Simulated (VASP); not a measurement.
# TePt (P6_3/mmc) in VASP: a series of runs

Runs on TePt. Level: LDA+U. Tasks: single point.

Everything below comes from runs of VASP 6.6.1. Logs are shortened: lines on timing, memory, paths and dates and some standing lists are left out, and cuts for length are marked.

## 1. The cell of the first run

The structure is hexagonal, space group P6_3/mmc (No. 194). The conventional cell has a = 4.111 Å, b = 4.111 Å, c = 5.446 Å, α = 90.00°, β = 90.00°, γ = 120.00°. Within 3.7 Å of Te (site symmetry -6m2) lie 6 Pt at 2.74 Å and 6 Te at 3.61 Å. Pt (site symmetry -3m) has 2 Pt at 2.72 Å and 6 Te at 2.74 Å within 3.6 Å.

## 2. Single point, LDA+U, collinear spin

INCAR reads:

```
SYSTEM = TePt
  ALGO = Normal
  EDIFF = 1E-6
  ENCUT = 500
  GGA = CA
  GGA_COMPAT = .FALSE.
  ISIF = 2
  ISMEAR = 0
  ISPIN = 2
  LASPH = .TRUE.
  LCHARG = .FALSE.
  LDAU = .TRUE.
  LDAUJ = 0 0
  LDAUL = -1 2
  LDAUPRINT = 1
  LDAUTYPE = 2
  LDAUU = 0 2
  LMAXMIX = 4
  LORBIT = 11
  LREAL = .FALSE.
  LWAVE = .FALSE.
  MAGMOM = 0.66 0.66 0.94 0.94
  NBANDS = 28
  NELM = 200
  NUPDOWN = 4.0
  PREC = Accurate
  SIGMA = 0.05
```

KPOINTS reads:

```
k-points
0
G
  6 6 4
  0 0 0
```

POSCAR reads:

```
TePt
1.0
    4.1109992400      0.0000000000      0.0000000000
   -2.0554996200      3.5602297800      0.0000000000
    0.0000000000      0.0000000000      5.4459992500
Te Pt
2 2
Direct
    0.3333333333      0.6666666667      0.2500000000
    0.6666666667      0.3333333333      0.7500000000
    0.0000000000      0.0000000000      0.0000000000
    0.0000000000      0.0000000000      0.5000000000
```

Potentials or basis: VASP PAW LDA potentials, release 64 (Te, Pt).

The run is started by

```
cat potpaw_LDA.64/Te/POTCAR potpaw_LDA.64/Pt/POTCAR > POTCAR
mpirun -np 1 vasp_std > vasp.out
```

OUTCAR:

```text
SYSTEM = TePt
   EDIFF = 1E-6
   ENCUT = 500
   GGA = CA
   ISIF = 2
   ISMEAR = 0
   ISPIN = 2
   LASPH = .TRUE.
   LORBIT = 11
   LREAL = .FALSE.
   NELM = 200
   NUPDOWN = 4.0
   PREC = Accurate

 ion  position               nearest neighbor table
   1  0.333  0.667  0.250-   3 2.74   4 2.74   3 2.74   4 2.74   3 2.74   4 2.74   2 3.61   2 3.61
                             2 3.61   2 3.61   2 3.61   2 3.61
   2  0.667  0.333  0.750-   3 2.74   4 2.74   3 2.74   4 2.74   3 2.74   4 2.74   1 3.61   1 3.61
                             1 3.61   1 3.61   1 3.61   1 3.61
   3  0.000  0.000  0.000-   4 2.72   4 2.72   1 2.74   2 2.74   2 2.74   1 2.74   2 2.74   1 2.74

   4  0.000  0.000  0.500-   3 2.72   3 2.72   1 2.74   2 2.74   2 2.74   1 2.74   2 2.74   1 2.74

  LATTYP: Found a hexagonal cell.
 ALAT       =     4.1109992400
 C/A-ratio  =     1.3247385689

  Lattice vectors:

 A1 = (   4.1109992400,   0.0000000000,   0.0000000000)
 A2 = (  -2.0554996200,   3.5602297800,   0.0000000000)
 A3 = (   0.0000000000,   0.0000000000,   5.4459992500)

Analysis of symmetry for initial positions (statically):
=====================================================================
 Subroutine PRICEL returns:
 Original cell was already a primitive cell.

 Routine SETGRP: Setting up the symmetry group for a
 hexagonal supercell.

 Subroutine GETGRP returns: Found 24 space group operations
 (whereof 12 operations were pure point group operations)
 out of a pool of 24 trial point group operations.

The static configuration has the point symmetry D_3d.
 The point group associated with its full space group is D_6h.

Analysis of symmetry for dynamics (positions and initial velocities):
=====================================================================
 Subroutine PRICEL returns:
 Original cell was already a primitive cell.

 Routine SETGRP: Setting up the symmetry group for a
 hexagonal supercell.

 Subroutine GETGRP returns: Found 24 space group operations
 (whereof 12 operations were pure point group operations)
 out of a pool of 24 trial point group operations.

The dynamic configuration has the point symmetry D_3d.
 The point group associated with its full space group is D_6h.

Analysis of structural, dynamic, and magnetic symmetry:
=====================================================================
 Subroutine PRICEL returns:
 Original cell was already a primitive cell.

 Routine SETGRP: Setting up the symmetry group for a
 hexagonal supercell.

 Subroutine GETGRP returns: Found 24 space group operations
 (whereof 12 operations were pure point group operations)
 out of a pool of 24 trial point group operations.

The overall configuration has the point symmetry D_3d.
 The point group associated with its full space group is D_6h.

 Subroutine INISYM returns: Found 24 space group operations
 (whereof 12 operations are pure point group operations),
 and found     1 'primitive' translations

----------------------------------------------------------------------------------------

                                     Primitive cell

  volume of cell :      79.7082

  direct lattice vectors                    reciprocal lattice vectors
     4.110999240  0.000000000  0.000000000     0.243249863  0.140440373  0.000000000
    -2.055499620  3.560229780  0.000000000     0.000000000  0.280880747  0.000000000
     0.000000000  0.000000000  5.445999250     0.000000000  0.000000000  0.183621032
[... 152 lines left out ...]
  o =  0.8550  v =  0.0000  0.0000  0.0000  0.0000  0.0000 -0.7083  0.0000 -0.0000 -0.7059  0.0000      0.0000  0.0000  0.0000  0.0000  0.0000  0.0000  0.0000  0.0000  0.0000  0.0000
  o =  0.8550  v =  0.0000  0.0000  0.0000  0.0000  0.0000  0.0000  0.7059  0.0000  0.0000  0.7083      0.0000  0.0000  0.0000  0.0000  0.0000  0.0000  0.0000  0.0000  0.0000  0.0000
  o =  0.9019  v =  0.0000 -0.0000  1.0000  0.0000 -0.0000  0.0000  0.0000  0.0000  0.0000  0.0000      0.0000  0.0000  0.0000  0.0000  0.0000  0.0000  0.0000  0.0000  0.0000  0.0000
  o =  0.9065  v = -0.8272  0.0000  0.0000 -0.5618 -0.0000  0.0000  0.0000  0.0000  0.0000  0.0000      0.0000  0.0000  0.0000  0.0000  0.0000  0.0000  0.0000  0.0000  0.0000  0.0000
  o =  0.9065  v =  0.0000  0.5618  0.0000 -0.0000  0.8272  0.0000  0.0000  0.0000  0.0000  0.0000      0.0000  0.0000  0.0000  0.0000  0.0000  0.0000  0.0000  0.0000  0.0000  0.0000
  o =  0.9495  v =  0.5618  0.0000  0.0000 -0.8272 -0.0000  0.0000  0.0000  0.0000  0.0000  0.0000      0.0000  0.0000  0.0000  0.0000  0.0000  0.0000  0.0000  0.0000  0.0000  0.0000
  o =  0.9495  v =  0.0000  0.8272 -0.0000  0.0000 -0.5618  0.0000  0.0000  0.0000  0.0000  0.0000      0.0000  0.0000  0.0000  0.0000  0.0000  0.0000  0.0000  0.0000  0.0000  0.0000

atom =   4  type =  2  l = 2

 onsite density matrix

spin component  1

  0.9201 -0.0000  0.0000  0.0200 -0.0000
 -0.0000  0.9359  0.0000 -0.0000  0.0200
  0.0000  0.0000  0.9019  0.0000  0.0000
  0.0200 -0.0000  0.0000  0.9359 -0.0000
 -0.0000  0.0200  0.0000 -0.0000  0.9201

spin component  2

  0.7680  0.0000  0.0000 -0.0872  0.0000
  0.0000  0.7675 -0.0000 -0.0000 -0.0872
  0.0000 -0.0000  0.7248 -0.0000  0.0000
 -0.0872 -0.0000 -0.0000  0.7675 -0.0000
  0.0000 -0.0872  0.0000 -0.0000  0.7680

 occupancies and eigenvectors

  o =  0.6805  v =  0.0000  0.0000  0.0000  0.0000  0.0000 -0.7059  0.0000  0.0000 -0.7083  0.0000      0.0000  0.0000  0.0000  0.0000  0.0000  0.0000  0.0000  0.0000  0.0000  0.0000
  o =  0.6805  v =  0.0000  0.0000  0.0000  0.0000  0.0000  0.0000  0.7083 -0.0000  0.0000  0.7059      0.0000  0.0000  0.0000  0.0000  0.0000  0.0000  0.0000  0.0000  0.0000  0.0000
  o =  0.7248  v =  0.0000  0.0000  0.0000  0.0000  0.0000  0.0000  0.0000  1.0000  0.0000  0.0000      0.0000  0.0000  0.0000  0.0000  0.0000  0.0000  0.0000  0.0000  0.0000  0.0000
  o =  0.8550  v =  0.0000  0.0000  0.0000  0.0000  0.0000 -0.7083  0.0000 -0.0000  0.7059 -0.0000      0.0000  0.0000  0.0000  0.0000  0.0000  0.0000  0.0000  0.0000  0.0000  0.0000
  o =  0.8550  v =  0.0000  0.0000  0.0000  0.0000  0.0000  0.0000 -0.7059  0.0000  0.0000  0.7083      0.0000  0.0000  0.0000  0.0000  0.0000  0.0000  0.0000  0.0000  0.0000  0.0000
  o =  0.9019  v = -0.0000  0.0000  1.0000  0.0000 -0.0000  0.0000  0.0000  0.0000  0.0000  0.0000      0.0000  0.0000  0.0000  0.0000  0.0000  0.0000  0.0000  0.0000  0.0000  0.0000
  o =  0.9065  v =  0.8272 -0.0000  0.0000 -0.5618  0.0000  0.0000  0.0000  0.0000  0.0000  0.0000      0.0000  0.0000  0.0000  0.0000  0.0000  0.0000  0.0000  0.0000  0.0000  0.0000
  o =  0.9065  v =  0.0000  0.5618 -0.0000 -0.0000 -0.8272  0.0000  0.0000  0.0000  0.0000  0.0000      0.0000  0.0000  0.0000  0.0000  0.0000  0.0000  0.0000  0.0000  0.0000  0.0000
  o =  0.9495  v = -0.5618 -0.0000 -0.0000 -0.8272 -0.0000  0.0000  0.0000  0.0000  0.0000  0.0000      0.0000  0.0000  0.0000  0.0000  0.0000  0.0000  0.0000  0.0000  0.0000  0.0000
  o =  0.9495  v =  0.0000 -0.8272 -0.0000  0.0000 -0.5618  0.0000  0.0000  0.0000  0.0000  0.0000      0.0000  0.0000  0.0000  0.0000  0.0000  0.0000  0.0000  0.0000  0.0000  0.0000

 number of electron      32.0000001 magnetization       4.0000217

 Free energy of the ion-electron system (eV)
  ---------------------------------------------------
  ext. energy  EPLUGINS =         0.00000000
  ---------------------------------------------------
  free energy    TOTEN  =       -17.27483204 eV

  energy without entropy =      -17.27123639  energy(sigma->0) =      -17.27303422

 E-fermi :   8.9396     XC(G=0): -11.7735

 val. band max:       12.5399605676   @ k =   0.3333  -0.0000   0.2500
 cond. band min:       8.9603008742   @ k =   0.1667   0.1667   0.5000
 fundamental gap:     -3.5796596934
 Fermi energy:        12.5455947802

 spin component 1

 k-point     1 :       0.0000    0.0000    0.0000
  band No.  band energies     occupation
      1      -4.2123      1.00000
      2      -1.0770      1.00000
      3       2.4804      1.00000
      4       3.1384      1.00000
      5       3.1384      1.00000
      6       3.5730      1.00000
[... 640 lines left out ...]
     27      20.4475      0.00000
     28      20.4475      0.00000
 Fermi energy:         8.9396487389

 spin component 2

 k-point     1 :       0.0000    0.0000    0.0000
  band No.  band energies     occupation
      1      -3.6896      1.00000
      2      -0.5308      1.00000
      3       3.0691      1.00000
      4       4.0446      1.00000
      5       4.0446      1.00000
      6       4.3937      1.00000
[... 640 lines left out ...]
     27      20.9303      0.00000
     28      20.9303      0.00000

------------------------ aborting loop because EDIFF is reached ----------------------------------------

  FORCE on cell =-STRESS in cart. coord.  units (eV):
  Direction    XX          YY          ZZ          XY          YZ          ZX
  --------------------------------------------------------------------------------------
  -------------------------------------------------------------------------------------
  Total        6.7893839      6.7893839      8.3095541      0.0000000     -0.0000000     -0.0000000
  in kB      136.4702368    136.4702371    167.0264681      0.0000000     -0.0000000     -0.0000000
  external PRESSURE =     146.6556473 kB  Pullay stress =       0.0000000 kB

 VOLUME and BASIS-vectors are now :
 -----------------------------------------------------------------------------
  energy-cutoff  :      500.00
  volume of cell :       79.71
      direct lattice vectors                 reciprocal lattice vectors
     4.110999240  0.000000000  0.000000000     0.243249863  0.140440373  0.000000000
    -2.055499620  3.560229780  0.000000000     0.000000000  0.280880747  0.000000000
     0.000000000  0.000000000  5.445999250     0.000000000  0.000000000  0.183621032

 POSITION                                       TOTAL-FORCE (eV/Angst)
 -----------------------------------------------------------------------------------
     -0.00000      2.37349      1.36150        -0.000000      0.000000      0.000000
      2.05550      1.18674      4.08450         0.000000      0.000000      0.000000
      0.00000      0.00000      0.00000        -0.000000     -0.000000      0.000000
      0.00000      0.00000      2.72300        -0.000000     -0.000000      0.000000
 -----------------------------------------------------------------------------------
    total drift:                                0.000000     -0.000000      0.000000

  FREE ENERGIE OF THE ION-ELECTRON SYSTEM (eV)
  ---------------------------------------------------
  free  energy   TOTEN  =       -17.2748320415 eV

  energy  without entropy=      -17.2712363923  energy(sigma->0) =      -17.27303422

 total charge

# of ion       s       p       d       tot
------------------------------------------
    1        1.388   1.896   0.122   3.406
    2        1.388   1.896   0.122   3.406
    3        0.654   0.563   8.352   9.569
    4        0.654   0.563   8.352   9.569
--------------------------------------------------
tot          4.083   4.919  16.947  25.950

 magnetization (x)

# of ion       s       p       d       tot
------------------------------------------
    1        0.089   0.500   0.029   0.619
    2        0.089   0.500   0.029   0.619
    3        0.054   0.112   0.817   0.983
    4        0.054   0.112   0.817   0.983
--------------------------------------------------
tot          0.287   1.224   1.693   3.203
```

It took 74 s on 1 thread of Intel Xeon 8481C, shared host; peak memory 0.21 GiB.

What came out:

```yaml
Free_energy: -17.2748 eV
Pressure: 14.7 GPa
Net_moment: 4.00 μB per cell
Site_moments: Te +0.62; Pt +0.98 μB
Valence_electrons_inside_the_program's_atomic_spheres: Te 3.41; Pt 9.57
```

Stress tensor (GPa, compression positive):
```
13.65  0.00  0.00
 0.00 13.65  0.00
 0.00  0.00 16.70
```

Eigenvalues of the final occupation matrices:
| site | spin | trace | eigenvalues |
| --- | --- | --- | --- |
| site 3 d | 1 | 4.61 | 0.90 0.91 0.91 0.95 0.95 |
| site 3 d | 2 | 3.80 | 0.68 0.68 0.72 0.85 0.85 |
| site 4 d | 1 | 4.61 | 0.90 0.91 0.91 0.95 0.95 |
| site 4 d | 2 | 3.80 | 0.68 0.68 0.72 0.85 0.85 |

Caveat: the cell stands under pressure; spin-orbit coupling is left out, which moves the levels of the heavy elements; the total moment is fixed, so each spin has its own Fermi level and the state may be an excited one; the U is typed as a test and isn't derived for this compound.

## 3. Single point, LDA+U, collinear spin, zero start

INCAR reads:

```
SYSTEM = TePt
PREC = Accurate
ENCUT = 500
EDIFF = 1E-6
ISMEAR = 0
SIGMA = 0.05
LREAL = .FALSE.
LASPH = .TRUE.
NELM = 200
ALGO = Normal
ISIF = 2
LWAVE = .FALSE.
LCHARG = .TRUE.
ISPIN = 2
MAGMOM = 0 0 0 0
LORBIT = 11
LMAXMIX = 4
LDAU = .TRUE.
LDAUTYPE = 2
LDAUL = -1 2
LDAUU = 0 2
LDAUJ = 0 0
LDAUPRINT = 1
LELF = .TRUE.
LVHAR = .TRUE.
NBANDS = 28
GGA_COMPAT = .FALSE.
```

KPOINTS reads:

```
Automatic mesh
0
G
  6 6 4
  0 0 0
```

POSCAR is that of step 2.

Potentials or basis: VASP PAW LDA potentials, release 64 (Te, Pt).

The run is started by

```
cat potpaw_LDA.64/Te/POTCAR potpaw_LDA.64/Pt/POTCAR > POTCAR
mpirun -np 1 vasp_std > vasp.out
```

Wall time 76 s (1 thread of Intel Xeon 8481C, shared host); peak memory 0.21 GiB.

The run converged. Its results:

```yaml
Free_energy: -20.7362 eV
Pressure: 6.2 GPa
Band_gap_on_the_k_mesh: zero (filled and empty bands overlap)
Net_moment: 0.00 μB per cell
Valence_electrons_inside_the_program's_atomic_spheres: Te 3.36; Pt 9.64
```

Stress tensor (GPa, compression positive):
```
6.84 0.00 0.00
0.00 6.84 0.00
0.00 0.00 5.05
```

Levels at points of the mesh, in eV from the Fermi level:
Spin up:
```csv
k point,band 14,band 15,band 16,band 17,band 18,band 19
"(0.00, 0.00, 0.00)",-1.50,0.44,0.56,1.80,2.44,2.52
"(0.50, 0.00, 0.00)",-2.59,-2.39,-1.59,1.51,2.90,3.73
"(0.00, 0.00, 0.50)",-2.51,1.20,1.20,1.20,1.20,4.55
"(0.50, 0.00, 0.50)",-3.42,-0.44,-0.44,0.70,0.70,2.89
```
Spin down:
```csv
k point,band 12,band 13,band 14,band 15,band 16,band 17,band 18,band 19,band 20,band 21
"(0.00, 0.00, 0.00)",-2.39,-1.50,-1.50,0.44,0.56,1.80,2.44,2.52,2.52,4.77
"(0.50, 0.00, 0.00)",-3.36,-2.87,-2.59,-2.39,-1.59,1.51,2.90,3.73,3.89,4.64
"(0.00, 0.00, 0.50)",-4.00,-2.51,-2.51,1.20,1.20,1.20,1.20,4.55,4.55,5.70
"(0.50, 0.00, 0.50)",-3.52,-3.42,-3.42,-0.44,-0.44,0.70,0.70,2.89,2.89,7.05
```

Eigenvalues of the final occupation matrices:
| site | spin | trace | eigenvalues |
| --- | --- | --- | --- |
| site 3 d | 1 | 4.25 | 0.82 0.82 0.83 0.89 0.89 |
| site 3 d | 2 | 4.25 | 0.82 0.82 0.83 0.89 0.89 |
| site 4 d | 1 | 4.25 | 0.82 0.82 0.83 0.89 0.89 |
| site 4 d | 2 | 4.25 | 0.82 0.82 0.83 0.89 0.89 |

Caveat: the cell stands under pressure; spin-orbit coupling is left out, which moves the levels of the heavy elements; the U is typed as a test and isn't derived for this compound.

The gap in the log of VASP goes by the Fermi energy; the results here count the filled bands.